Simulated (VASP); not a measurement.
# BaF3 (I4/mmm) in VASP: notebook

The runs below take BaF3 through single point, with PBEsol.

Everything below comes from runs of VASP 6.6.1. Logs are shortened: lines on timing, memory, paths and dates and some standing lists are left out, and cuts for length are marked.

## (1) The cell of the first run

The structure is tetragonal, space group I4/mmm (No. 139). Conventional cell: a = 4.245 Å, b = 4.245 Å, c = 6.839 Å, α = 90.00°, β = 90.00°, γ = 90.00°. Ba (site symmetry 4/mmm) has 14 F at 2.73 to 3.42 Å within 3.6 Å. F (site symmetry -4m2) has 4 Ba at 2.73 Å and 10 F at 2.73 to 3.42 Å within 3.6 Å. Within 3.6 Å of F (site symmetry 4/mmm) lie 8 F at 2.73 Å and 6 Ba at 3.00 to 3.42 Å.

## (2) Single point, PBEsol

INCAR

```
PREC = Accurate ; ENCUT = 600
EDIFF = 1E-6 ; ISMEAR = 1
SIGMA = 0.1 ; LREAL = False
LASPH = True ; NELM = 120
ALGO = Normal ; ISIF = 2
LWAVE = False ; LCHARG = True
GGA = PS ; LELF = True
LVHAR = True ; NBANDS = 24
GGA_COMPAT = False
```

KPOINTS

```
regular mesh
0
Gamma
  3 3 3
```

POSCAR

```
BaF3
1.0
    4.5497679269      0.0000000832      0.0000001107
    0.5895233571      4.5114133484      0.0000001107
   -2.5696457151     -2.2557067800      3.0015156190
Ba F
1 3
Direct
    0.0000000000      0.0000000000      0.0000000000
    0.7500000000      0.2500000000      0.5000000000
    0.2500000000      0.7500000000      0.5000000000
    0.5000000000      0.5000000000      0.0000000000
```

Potentials or basis: VASP PAW PBE potentials, release 64 (Ba_sv, F).

Launch:

```bash
> cat potpaw_PBE.64/Ba_sv/POTCAR potpaw_PBE.64/F/POTCAR > POTCAR
> mpirun -np 1 vasp_std > vasp.out
```

OUTCAR:

```text
PREC = Accurate
   ENCUT = 600
   EDIFF = 1E-6
   ISMEAR = 1
   LREAL = False
   LASPH = True
   NELM = 120
   ISIF = 2
   GGA = PS

 ion  position               nearest neighbor table
   1  0.000  0.000  0.000-   3 2.73   2 2.73   2 2.73   3 2.73   2 2.73   3 2.73   2 2.73   3 2.73
                             4 3.00   4 3.00   4 3.00   4 3.00
   2  0.750  0.250  0.500-   1 2.73   1 2.73   1 2.73   1 2.73
   3  0.250  0.750  0.500-   1 2.73   1 2.73   1 2.73   1 2.73
   4  0.500  0.500  0.000-   1 3.00   1 3.00   1 3.00   1 3.00

  LATTYP: Found a body centered tetragonal cell.
 ALAT       =     4.2447842526
 C/A-ratio  =     1.6110373862

  Lattice vectors:

 A1 = (   4.5497679269,   0.0000000832,   0.0000001107)
 A2 = (   0.5895233571,   4.5114133484,   0.0000001107)
 A3 = (  -2.5696457151,  -2.2557067800,   3.0015156190)

Analysis of symmetry for initial positions (statically):
=====================================================================
 Subroutine PRICEL returns:
 Original cell was already a primitive cell.

 Routine SETGRP: Setting up the symmetry group for a
 body centered tetragonal supercell.

 Subroutine GETGRP returns: Found 16 space group operations
 (whereof 16 operations were pure point group operations)
 out of a pool of 16 trial point group operations.

The static configuration has the point symmetry D_4h.

Analysis of symmetry for dynamics (positions and initial velocities):
=====================================================================
 Subroutine PRICEL returns:
 Original cell was already a primitive cell.

 Routine SETGRP: Setting up the symmetry group for a
 body centered tetragonal supercell.

 Subroutine GETGRP returns: Found 16 space group operations
 (whereof 16 operations were pure point group operations)
 out of a pool of 16 trial point group operations.

The dynamic configuration has the point symmetry D_4h.

 Subroutine INISYM returns: Found 16 space group operations
 (whereof 16 operations are pure point group operations),
 and found     1 'primitive' translations

----------------------------------------------------------------------------------------

                                     Primitive cell

  volume of cell :      61.6088

  direct lattice vectors                    reciprocal lattice vectors
[... 70 lines left out ...]
   ENCUT  =  600.0 eV  44.10 Ry    6.64 a.u.   9.09  9.09  9.09*2*pi/ulx,y,z
   NELM   =    120;   NELMIN=  2; NELMDL= -5     # of ELM steps
   EDIFF  = 0.1E-05   stopping-criterion for ELM
   LREAL  =      F    real-space projection
   EDIFFG = 0.1E-04   stopping-criterion for IOM
   NSW    =      0    number of steps for IOM
   IBRION =     -1    ionic relax: 0-MD 1-quasi-New 2-CG
   NFREE  =      0    steps in history (QN), initial steepest desc. (CG)
   ISIF   =      2    stress and relaxation
   ISYM   =      2    0-nonsym 1-usesym 2-fastsym
   POTIM  = 0.5000    time-step for ionic-motion
   TEBEG  =    0.0;   TEEND  =   0.0 temperature during run
   PSTRESS=    0.0 pullay stress
   NELECT =      31.0000    total number of electrons
   NUPDOWN=      -1.0000    fix difference up-down
   EMIN   =  10.00;   EMAX   =-10.00  energy-range for DOS
   EFERMI =   0.00;   METHOD = LEGACY
   ISMEAR =     1;   SIGMA  =   0.10  broadening in eV -4-tet -1-fermi 0-gaus
   EFERMI_NEDOS =   21; number of points for ismear=-14 and -15
   IALGO  =     38    algorithm
   IMIX   =      4    mixing-type and parameters
     AMIX     =   0.40;   BMIX     =  1.00
     AMIX_MAG =   1.60;   BMIX_MAG =  1.00
  volume/ion in A,a.u.               =      15.40       103.94
  Fermi-wavevector in a.u.,A,eV,Ry     =   1.302111  2.460632 23.068572  1.695492
  Thomas-Fermi vector in A             =   2.433200
   LORBIT       =      0    0 simple, 1 ext, 2 COOP (PROOUT), +10 PAW based schemes
   GGA     = PS    functional components
   LHFCALC =     F    Hartree Fock is set to
   AEXX    =    0.0000 exact exchange contribution
   IVDW    =     0    specifies the selected vdW correction
   LEPSILON=     F    determine dielectric tensor
   LRPA    =     F    only Hartree local field effects (RPA)
 non-spin polarized calculation
 Methfessel and Paxton  Order N= 1 SIGMA  =   0.10
  energy-cutoff  :      600.00
  volume of cell :       61.61
 maximum number of plane-waves:      2066
   NGX = 19   NGY = 19   NGZ = 19

 number of electron      31.0000024 magnetization

 Free energy of the ion-electron system (eV)
  ---------------------------------------------------
  ext. energy  EPLUGINS =         0.00000000
  ---------------------------------------------------
  free energy    TOTEN  =       -19.06559313 eV

  energy without entropy =      -19.06962629  energy(sigma->0) =      -19.06693751

 E-fermi :  -1.9168     XC(G=0): -10.0270

 val. band max:       -1.9340628826   @ k =   0.3333  -0.0000  -0.0000
 cond. band min:      -1.8406916605   @ k =   0.0000   0.0000   0.0000
 fundamental gap:      0.0933712221
 Fermi energy:        -1.9167551203

 k-point     1 :       0.0000    0.0000    0.0000
  band No.  band energies     occupation
      1     -24.8922      2.00000
      2     -21.3838      2.00000
      3     -21.1533      2.00000
      4     -20.8302      2.00000
      5      -9.7844      2.00000
      6      -9.6929      2.00000
[... 151 lines left out ...]
     23      13.7488      0.00000
     24      16.1140      0.00000

------------------------ aborting loop because EDIFF is reached ----------------------------------------

  FORCE on cell =-STRESS in cart. coord.  units (eV):
  Direction    XX          YY          ZZ          XY          YZ          ZX
  --------------------------------------------------------------------------------------
  -------------------------------------------------------------------------------------
  Total       -0.9284485     -0.9176799     -0.8815098     -0.0412041     -0.0000000     -0.0000000
  in kB      -24.1449276    -23.8648832    -22.9242553     -1.0715402     -0.0000000     -0.0000001
  external PRESSURE =     -23.6446887 kB  Pullay stress =       0.0000000 kB

 VOLUME and BASIS-vectors are now :
 -----------------------------------------------------------------------------
  energy-cutoff  :      600.00
  volume of cell :       61.61
      direct lattice vectors                 reciprocal lattice vectors
     4.549767927  0.000000083  0.000000111     0.219791427 -0.028720977  0.166582507
     0.589523357  4.511413348  0.000000111    -0.000000008  0.221660023  0.166582507
    -2.569645715 -2.255706780  3.001515619    -0.000000008 -0.000000007  0.333165004

 POSITION                                       TOTAL-FORCE (eV/Angst)
 -----------------------------------------------------------------------------------
      0.00000      0.00000      0.00000         0.000000      0.000000      0.000000
      2.27488      0.00000      1.50076        -0.000000      0.000000     -0.000000
      0.29476      2.25571      1.50076        -0.000000     -0.000000      0.000000
      2.56965      2.25571      0.00000         0.000000      0.000000      0.000000
 -----------------------------------------------------------------------------------
    total drift:                                0.000000     -0.000000      0.000000

  FREE ENERGIE OF THE ION-ELECTRON SYSTEM (eV)
  ---------------------------------------------------
  free  energy   TOTEN  =       -19.0655931275 eV

  energy  without entropy=      -19.0696262869  energy(sigma->0) =      -19.06693751
```

OSZICAR:

```text
N       E                     dE             d eps       ncg     rms          rms(c)
DAV:   1     0.184403318384E+03    0.18440E+03   -0.17979E+04   288   0.136E+03
DAV:   2    -0.103210090802E+02   -0.19472E+03   -0.18840E+03   408   0.298E+02
DAV:   3    -0.196591578237E+02   -0.93381E+01   -0.92245E+01   352   0.600E+01
DAV:   4    -0.197980669583E+02   -0.13891E+00   -0.13889E+00   328   0.699E+00
DAV:   5    -0.198007227427E+02   -0.26558E-02   -0.26553E-02   360   0.840E-01    0.784E+00
DAV:   6    -0.197710928872E+02    0.29630E-01   -0.14570E+01   328   0.178E+01    0.783E+00
DAV:   7    -0.190674289723E+02    0.70366E+00   -0.39470E+00   336   0.957E+00    0.275E+00
DAV:   8    -0.190607923493E+02    0.66366E-02   -0.18229E-01   352   0.243E+00    0.156E+00
DAV:   9    -0.190651271906E+02   -0.43348E-02   -0.40974E-02   320   0.139E+00    0.458E-01
DAV:  10    -0.190653018583E+02   -0.17467E-03   -0.14585E-02   368   0.628E-01    0.147E-01
DAV:  11    -0.190654936261E+02   -0.19177E-03   -0.20734E-03   312   0.223E-01    0.730E-02
DAV:  12    -0.190655847683E+02   -0.91142E-04   -0.40123E-04   304   0.117E-01    0.147E-02
DAV:  13    -0.190655930080E+02   -0.82397E-05   -0.14285E-05   368   0.272E-02    0.121E-02
DAV:  14    -0.190655940051E+02   -0.99714E-06   -0.24624E-05   288   0.232E-02    0.105E-02
DAV:  15    -0.190655931275E+02    0.87768E-06   -0.71090E-06   152   0.117E-02
   1 F= -.19065593E+02 E0= -.19066938E+02  d E =0.403316E-02
```

It took 12 s on 1 thread of Intel Xeon 8481C, shared host; peak memory 0.2 GiB.

What came out:

```yaml
Free_energy: -19.0656 eV
Pressure: -2.4 GPa
Band_gap_on_the_k_mesh: zero (an odd number of electrons rules out a gap without spin polarisation)
```

Stress tensor (GPa, compression positive):
```
-2.41 -0.11  0.00
-0.11 -2.39  0.00
 0.00  0.00 -2.29
```

Levels at points of the mesh, in eV from the Fermi level:
| k point | band 14 | band 15 | band 16 | band 17 | band 18 | band 19 |
| --- | --- | --- | --- | --- | --- | --- |
| (0.00, 0.00, 0.00) | 0.08 | 0.17 | 0.17 | 8.58 | 8.78 | 9.70 |

Caveat: the k points lie up to 0.58 Å⁻¹ apart, too coarse for converged energies and pressures of a metal; the PAW data sets were made with another functional, which shifts forces and pressure a little; spin-orbit coupling is left out, which moves the levels of the heavy elements; an odd number of electrons without spin polarisation forces a metal; a magnetic or distorted state may lie lower.

## (3) Single point, PBEsol

INCAR

```
PREC = Accurate ; ENCUT = 600
EDIFF = 1E-6 ; ISMEAR = 1
SIGMA = 0.1 ; LREAL = False
LASPH = True ; NELM = 120
ALGO = Normal ; ISIF = 2
LWAVE = False ; LCHARG = False
GGA = PS ; NBANDS = 24
GGA_COMPAT = False
```

KPOINTS

```
regular mesh
0
Gamma
  6 6 6
```

POSCAR is that of step 2.

Potentials or basis: VASP PAW PBE potentials, release 64 (Ba_sv, F).

Launch:

```bash
> cat potpaw_PBE.64/Ba_sv/POTCAR potpaw_PBE.64/F/POTCAR > POTCAR
> mpirun -np 1 vasp_std > vasp.out
```

It took 77 s on 1 thread of Intel Xeon 8481C, shared host; peak memory 0.23 GiB.

It converged, with:

| Property | Result |
| --- | --- |
| Free energy | -19.0509 eV |
| Pressure | -2.2 GPa |
| Band gap on the k mesh | zero (an odd number of electrons rules out a gap without spin polarisation) |

Levels at points of the mesh, in eV from the Fermi level:
| k point | band 14 | band 15 | band 16 | band 17 | band 18 | band 19 |
| --- | --- | --- | --- | --- | --- | --- |
| (0.00, 0.00, 0.00) | 0.10 | 0.14 | 0.14 | 8.57 | 8.76 | 9.68 |
| (0.50, 0.00, 0.00) | -0.35 | -0.25 | -0.12 | 9.53 | 9.94 | 10.61 |
| (0.50, 0.50, 0.00) | -0.39 | 0.04 | 0.09 | 9.01 | 9.13 | 10.64 |
| (0.50, 0.50, 0.50) | -0.61 | -0.17 | -0.17 | 8.18 | 8.56 | 10.62 |

Caveat: the PAW data sets were made with another functional, which shifts forces and pressure a little; spin-orbit coupling is left out, which moves the levels of the heavy elements; an odd number of electrons without spin polarisation forces a metal; a magnetic or distorted state may lie lower.

The gap in the log of VASP goes by the Fermi energy; the results here count the filled bands.